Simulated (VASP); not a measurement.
## WS3: single point with PBE

WS3:

```
W S
1.0
     4.79582    0.00000    0.00000
     0.00000    4.79582    0.00000
     0.00000    0.00000    4.79582
W S
1 3
Direct
  0.00000 0.00000 0.00000
  0.00000 0.00000 0.50000
  0.00000 0.50000 0.00000
  0.50000 0.00000 0.00000
```

```json
{"Program": "VASP 6.6.1", "Task": "single point", "Functional": "PBE", "Potentials or basis": "VASP PAW PBE potentials, release 64 (W_sv, S)", "Cutoff": "500 eV", "k mesh": "4 × 4 × 4", "Occupations": "gaussian, width 0.1 eV", "Spin": "collinear spin, zero start", "Starting moments": "[0.0, 0.0, 0.0, 0.0] μB", "Dipole correction": "no", "Further INCAR settings": "ALGO = Normal; EDIFF = 1e-06; NBANDS = 28"}
```

| Item | Value |
| --- | --- |
| Pressure | -6.0 GPa |
| Band gap on the k mesh | zero (filled and empty bands overlap) |
| Net moment | 0.00 μB per cell |
| Valence electrons inside the program's atomic spheres | W 11.73; S 3.68 |

Levels at points of the mesh, in eV from the Fermi level:
Spin up:
```csv
k point,band 13,band 14,band 15,band 16,band 17,band 18,band 19,band 20
"(0.00, 0.00, 0.00)",-1.38,-0.99,-0.99,-0.99,-0.54,-0.54,-0.54,0.82
"(0.50, 0.00, 0.00)",-2.14,-1.35,-1.33,-0.69,-0.69,0.84,1.64,1.64
"(0.50, 0.50, 0.00)",-2.89,-1.71,-1.71,0.29,1.47,1.66,1.66,1.91
"(0.50, 0.50, 0.50)",-4.46,0.31,0.31,0.31,1.96,1.96,1.96,5.09
```
Spin down:
```csv
k point,band 13,band 14,band 15,band 16,band 17,band 18,band 19,band 20
"(0.00, 0.00, 0.00)",-1.38,-0.99,-0.99,-0.99,-0.54,-0.54,-0.54,0.82
"(0.50, 0.00, 0.00)",-2.14,-1.35,-1.33,-0.69,-0.69,0.84,1.64,1.64
"(0.50, 0.50, 0.00)",-2.89,-1.71,-1.71,0.29,1.47,1.66,1.66,1.91
"(0.50, 0.50, 0.50)",-4.46,0.31,0.31,0.31,1.96,1.96,1.96,5.09
```

Wall time 95 s on 1 thread of Intel(R) Xeon(R) Processor (Emerald Rapids), on a shared host, peak memory 0.25 GiB.

Caveat: the cell stands under tension; spin-orbit coupling is left out, which moves the levels of the heavy elements.
